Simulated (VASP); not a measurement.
Wanted: the native input for a VASP 6.6.1 run.

* Task: single point
* Functional: PBE
* Potentials or basis: VASP PAW PBE potentials, release 64 (Ti_sv, W_sv)
* Cutoff: 550 eV
* k mesh: 6 × 6 × 2
* Occupations: gaussian, width 0.1 eV
* Spin: collinear spin
* Starting moments: [1.0, 1.0, 1.0, 1.0, 1.0, 0.0] μB
* Dipole correction: no
* Second try: not_converged
* Further INCAR settings: ALGO = All; EDIFF = 1e-06; NBANDS = 50

The structure of Ti5W lies in POSCAR:

```
Ti5W
1.0
    2.8823874977      0.0000000000      0.0000000000
   -1.4411937488      2.4962207965      0.0000000000
    0.0000000000      0.0000000000     14.2076132909
Ti W
5 1
Direct
    0.3333333333      0.6666666667      0.8324493003
    0.3333333333      0.6666666667      0.1675506997
    0.3333333333      0.6666666667      0.5000000000
    0.6666666667      0.3333333333      0.3315566505
    0.6666666667      0.3333333333      0.6684433495
    0.6666666667      0.3333333333      0.0000000000
```

These files were run (other wordings do the same):

INCAR

```
PREC = Accurate
ENCUT = 550
EDIFF = 1E-6
ISMEAR = 0
SIGMA = 0.1
LREAL = False
LASPH = True
NELM = 300
ALGO = All
ISIF = 2
LWAVE = False
LCHARG = False
ISPIN = 2
MAGMOM = 1 1 1 1 1 0
LORBIT = 11
LMAXMIX = 4
GGA = PE
NBANDS = 50
GGA_COMPAT = False
ISEARCH = 1
KPAR = 4
```

KPOINTS

```
regular mesh
0
Gamma
  6 6 2
```

Potentials or basis: VASP PAW PBE potentials, release 64 (Ti_sv, W_sv).

The run is started by

```console
$ cat potpaw_PBE.64/Ti_sv/POTCAR potpaw_PBE.64/W_sv/POTCAR > POTCAR
$ mpirun -np 4 vasp_std > vasp.out
```

It gave:

```json
{"Pressure": "-0.2 GPa", "Largest force": "0.025 eV/Å", "Band gap on the k mesh": "zero (filled and empty bands overlap)", "Net moment": "0.00 μB per cell", "Valence electrons inside the program's atomic spheres": "Ti 10.28, 10.27 (each value once); W 11.94"}
```

Caveat: the k points lie up to 0.42 Å⁻¹ apart, too coarse for converged energies and pressures of a metal; spin-orbit coupling is left out, which moves the levels of the heavy elements.

Run time: 3.1 min on 4 MPI ranks on AMD EPYC 7R13 Processor (Zen 3), with other jobs on the host, peak memory 0.45 GiB a rank.
